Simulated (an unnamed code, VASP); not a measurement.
Given: the input of a run of VASP 6.6.1 on Na3Cl.

The input INCAR:

```
PREC = Accurate
ENCUT = 520
EDIFF = 1E-7
ISMEAR = -1
SIGMA = 0.05
LREAL = False
LASPH = True
NELM = 100
ALGO = Normal
ISIF = 2
LWAVE = False
LCHARG = True
GGA = PS
LELF = True
LVHAR = True
NBANDS = 22
```

File KPOINTS:

```
regular mesh
0
Gamma
  8 8 3
```

POSCAR

```
Na3Cl
1.0
    3.5547948148      0.0000000000      0.0000000000
    0.0000000000      3.5547948148      0.0000000000
    0.0000000000      0.0000000000      9.6730313944
Cl Na
1 3
Direct
    0.0000000000      0.0000000000      0.0000000000
    0.5000000000      0.5000000000      0.1743329800
    0.5000000000      0.5000000000      0.8256670200
    0.0000000000      0.0000000000      0.5000000000
```

Potentials or basis: VASP PAW PBE potentials, release 64 (Cl, Na_pv).

Run with:

```bash
$ cat potpaw_PBE.64/Cl/POTCAR potpaw_PBE.64/Na_pv/POTCAR > POTCAR
$ mpirun -np 1 vasp_std > vasp.out
```

Question: Translate it to the unnamed code. Potentials there: all-electron LAPW, scalar-relativistic.

Answer: As run (the cutoff follows the program's own potentials):

Contents of input.yaml:

```yaml
crystal:
  lattice:
    - [3.5547948148, 0.0, 0.0]
    - [0.0, 3.5547948148, 0.0]
    - [0.0, 0.0, 9.6730313944]
  atoms:
    - { symbol: Cl, position: [0.0, 0.0, 0.0] }
    - { symbol: Na, position: [0.5, 0.5, 0.17433298] }
    - { symbol: Na, position: [0.5, 0.5, 0.82566702] }
    - { symbol: Na, position: [0.0, 0.0, 0.5] }
kpoints:
  mp_grid: { grid: [8, 8, 3] }
scf:
  occupations: { method: fermi_dirac, width: 0.05 }
hamiltonian:
  xc: pbesol
  pseudopotentials: { kind: all_electron, lapw: { basis_error: 0.001 } }
output:
  forces: true
  stress: true
  eigenvalues: true
```

Potentials or basis: all-electron LAPW, scalar-relativistic.

Run with:

```bash
$ dft run input.yaml --threads 2 --pin off --max-ram 8192MiB --backend cpu --events-out ev --progress --plain --runs-dir out
```

Both were run:

|  | VASP | unnamed code | unnamed code less VASP |
| --- | --- | --- | --- |
| gap on the k mesh at the Fermi level (eV) | none | none | - |
| pressure (GPa) | -0.6 | -0.6 | 0.00 |

VASP's potentials were made for PBE, not for PBEsol. A gap of «none» marks a metal or a gap that the smearing closes. The unnamed code ran all-electron here, and VASP with PAW potentials.

Time and hardware:

- unnamed code: 5.3 s of wall time on 2 threads of an Arm Neoverse V2, started by `dft run input.yaml --threads 2 --pin off --max-ram 8192MiB --backend cpu --events-out ev --progress --plain --runs-dir out`.

Each time is that of a single run on a host shared with other jobs, which can slow it. A run may also have computed things that aren't shown. The unnamed code was a development build. These times show the scale of the cost.
